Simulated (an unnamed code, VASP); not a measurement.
## Two plane-wave programs on K2NaH6Rh

POSCAR

```
K2NaH6Rh
1.0
    0.0000000000      4.0132090000      4.0132090000
    4.0132090000      0.0000000000      4.0132090000
    4.0132090000      4.0132090000      0.0000000000
K H Rh Na
2 6 1 1
Direct
    0.2500000000      0.2500000000      0.2500000000
    0.7500000000      0.7500000000      0.7500000000
    0.7620000000      0.2380000000      0.2380000000
    0.2380000000      0.7620000000      0.2380000000
    0.2380000000      0.7620000000      0.7620000000
    0.7620000000      0.2380000000      0.7620000000
    0.2380000000      0.2380000000      0.7620000000
    0.7620000000      0.7620000000      0.2380000000
    0.0000000000      0.0000000000      0.0000000000
    0.5000000000      0.5000000000      0.5000000000
```

Contents of INCAR.step1:

```
  ALGO = Normal
  EDIFF = 1E-4
  ENCUT = 520
  GGA = PE
  GGA_COMPAT = False
  ISMEAR = -1
  LASPH = True
  LCHARG = False
  LMAXMIX = 4
  LREAL = False
  LSORBIT = True
  LWAVE = True
  MAGMOM = 0 0 0 0 0 0 0 0 0 0 0 0 0 0 0 0 0 0 0 0 0 0 0 0 0 0 0 0 0 0
  NBANDS = 66
  NELM = 150
  PREC = Accurate
  SIGMA = 0.1
```

The input INCAR.step2:

```
  ALGO = Normal
  EDIFF = 1E-6
  ENCUT = 520
  GGA_COMPAT = False
  ISIF = 2
  ISMEAR = -1
  ISTART = 1
  LASPH = True
  LCHARG = False
  LMAXMIX = 4
  LMIXTAU = True
  LORBIT = 11
  LORBMOM = True
  LREAL = False
  LSORBIT = True
  LWAVE = False
  MAGMOM = 0 0 0 0 0 0 0 0 0 0 0 0 0 0 0 0 0 0 0 0 0 0 0 0 0 0 0 0 0 0
  METAGGA = R2SCAN
  NBANDS = 66
  NELM = 150
  PREC = Accurate
  SIGMA = 0.1
```

The input KPOINTS:

```
k-points
0
Gamma
  6 6 6
```

Input for the unnamed code:

```yaml
crystal:
  lattice:
    - [0.0, 4.013209, 4.013209]
    - [4.013209, 0.0, 4.013209]
    - [4.013209, 4.013209, 0.0]
  atoms:
    - { symbol: K, position: [0.25, 0.25, 0.25] }
    - { symbol: K, position: [0.75, 0.75, 0.75] }
    - { symbol: H, position: [0.762, 0.238, 0.238] }
    - { symbol: H, position: [0.238, 0.762, 0.238] }
    - { symbol: H, position: [0.238, 0.762, 0.762] }
    - { symbol: H, position: [0.762, 0.238, 0.762] }
    - { symbol: H, position: [0.238, 0.238, 0.762] }
    - { symbol: H, position: [0.762, 0.762, 0.238] }
    - { symbol: Rh, position: [0.0, 0.0, 0.0] }
    - { symbol: Na, position: [0.5, 0.5, 0.5] }
  symmetry: { tolerance: 0.0003 }
kpoints:
  mp_grid: { grid: [6, 6, 6], shift: [0, 0, 0] }
  band_path:
    path:
      - [0.375, 0.375, 0.75]
      - [0.0, 0.0, 0.0]
      - [0.5, 0.5, 0.5]
      - [0.5, 0.25, 0.75]
      - [0.5, 0.0, 0.5]
    npoints: 13
magnetization:
  noncollinear: true
  spin_orbit: true
scf:
  occupations: { method: fermi_dirac }
  lower_state_search: "off"
  max_iter: 200
hamiltonian:
  pseudopotentials: { kind: paw_fr }
  xc: r2scan
basis:
  ecutwfc: 500
  fft_grid_basis: typed
output:
  forces: true
  stress: true
  eigenvalues: true
  bader: true
  populations: true
  elf: true
  write_potential: true
  volumetric_format: npy
  dos:
    e_range: [-12, 8]
    de: 0.05
    projected: { site_lists: { H: [H], K: [K], Na: [Na], Rh: [Rh] } }
    method: { smearing: { sigma: 0.1, scheme: gaussian } }
checkpoint:
  read: saved_state
```

Alike in both runs: task single point; functional r2SCAN; k mesh 6 × 6 × 6; non-collinear spin, spin-orbit coupling.

|  | VASP | unnamed code |
| --- | --- | --- |
| version | VASP 6.6.1 | unnamed code |
| potentials or method | VASP PAW PBE potentials, release 64 (K_sv, H, Rh_pv, Na_pv) | PAW plane waves |
| plane-wave cutoff (eV) | 520 | 500 |
| occupations | fermi-dirac, width 0.1 eV | fermi-dirac |
| valence electrons in the cell | 46 | 50 |

VASP gave:

```
pressure (GPa)                     : -5.7
rms of the force components (eV/Å) : 0.908
```

Task: Estimate the unnamed code's values.

Result: Pressure (GPa): -5.6; rms of the force components (eV/Å): 0.912.

VASP's potentials were made for PBE, not for r2SCAN. Atom by atom the forces differ by 0.005 eV/Å (rms over components). VASP's potentials hold 46 valence electrons a cell and the unnamed code's 50, so a difference there can come from the potentials and not from the codes.
